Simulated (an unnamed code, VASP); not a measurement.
# ZrS2: VASP beside the unnamed code

```
CELL_PARAMETERS angstrom
6.30447 0.00000 0.00000
-3.15224 5.45983 0.00000
0.00000 0.00000 24.10000
ATOMIC_POSITIONS crystal
S 0.66667 0.66667 0.57499
S 0.33403 0.99902 0.57498
S 0.00167 0.33405 0.57498
S 0.33417 0.33260 0.69336
S 0.00004 0.66652 0.69337
S 0.66808 0.00063 0.69336
Zr 0.33408 0.66657 0.63480
Zr 0.00078 0.99991 0.63410
Zr 0.66745 0.33326 0.63392
```

Alike in both runs: task single point; functional LDA; k mesh 6 × 6 × 1; occupations gaussian, width 0.04 eV; no spin polarisation.

|  | VASP | unnamed code |
| --- | --- | --- |
| version | VASP 6.6.1 | unnamed code |
| potentials or method | VASP PAW LDA potentials, release 64 (S, Zr_sv), cutoff 400 eV | scalar-relativistic, plane waves, PAW |
| valence electrons in the cell | 72 | 72 |

The unnamed code gave:

- gap on the k mesh at the Fermi level (eV): 1.07
- least direct gap on the mesh (eV): 1.54
- rms of the force components (eV/Å): 0.020

**Question.** Which values does VASP return?

**Answer.** gap on the k mesh at the Fermi level (eV): 1.07; least direct gap on the mesh (eV): 1.54; rms of the force components (eV/Å): 0.017.

The unnamed code warns that its potentials were made for another functional, while VASP's fit it. LDA's correlation is that of Perdew and Zunger in VASP and of Perdew and Wang (1992) in the unnamed code. The unnamed code's warnings: xc potential rough in thin density.

Time and hardware:

- unnamed code: 16 s of wall time on 4 threads of an Intel Xeon Platinum 8488C (Sapphire Rapids), started by `dft run input.yaml --threads 4 --pin off --max-ram 11264MiB --backend cpu --events-out ev --progress --plain --runs-dir out`.

Each time is that of a single run on a shared host, so it is rough. A run may also have computed things that aren't shown. The unnamed code was a development build. These times show the scale of the cost.
